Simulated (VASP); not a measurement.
Crystal: CuW2.

```
CELL_PARAMETERS angstrom
4.48835 0.00000 0.00000
-2.24418 3.88703 0.00000
0.00000 0.00000 2.68017
ATOMIC_POSITIONS crystal
Cu 0.00000 0.00000 0.00000
W 0.33333 0.66667 0.50000
W 0.66667 0.33333 0.50000
```

* Program: VASP 6.6.1
* Task: relaxation of cell and atoms
* Functional: PBE
* Potentials or basis: VASP PAW PBE potentials, release 64 (Cu, W_sv)
* Cutoff: 600 eV
* k mesh: 6 × 6 × 6
* Occupations: gaussian, width 0.1 eV
* Spin: no spin polarisation

At the start: pressure -1.0 GPa; volume 15.59 Å³/atom.

Q: Where does the relaxation end?

A: Over 3 steps the energy falls by 6.2 meV/atom and the volume is 15.47 Å³/atom (-0.7 %); space group P6/mmm (No. 191, to 0.1 Å) before and after.

Step by step:
```csv
step,energy change (eV),largest force (eV/Å),pressure (GPa),volume (Å³)
1,0.0000,0.0000,-0.99,46.76
2,-0.0004,0.0000,1.98,46.09
3,-0.0186,0.0000,0.28,46.42
```

Final structure:
```cif
data_structure
_symmetry_space_group_name_H-M 'P 1'
_symmetry_Int_Tables_number 1
_cell_length_a 4.5082
_cell_length_b 4.5082
_cell_length_c 2.6373
_cell_angle_alpha 90.000
_cell_angle_beta 90.000
_cell_angle_gamma 120.000
_cell_volume 46.42
loop_
_atom_site_label
_atom_site_type_symbol
_atom_site_fract_x
_atom_site_fract_y
_atom_site_fract_z
_atom_site_occupancy
Cu1 Cu 0.00000 0.00000 0.00000 1
W1 W 0.33333 0.66667 0.50000 1
W2 W 0.66667 0.33333 0.50000 1
```

Caveat: the k points lie up to 0.40 Å⁻¹ apart in the final cell, too coarse for converged energies and pressures of a metal.

Run time: the PBE cell relaxation behind this (3 atoms in its input) took 1.7 min of wall time on one MPI rank of Intel Xeon 8481C. Command: `mpirun -np 1 vasp_std > vasp.out`. The host was shared with other jobs, which can slow a run.
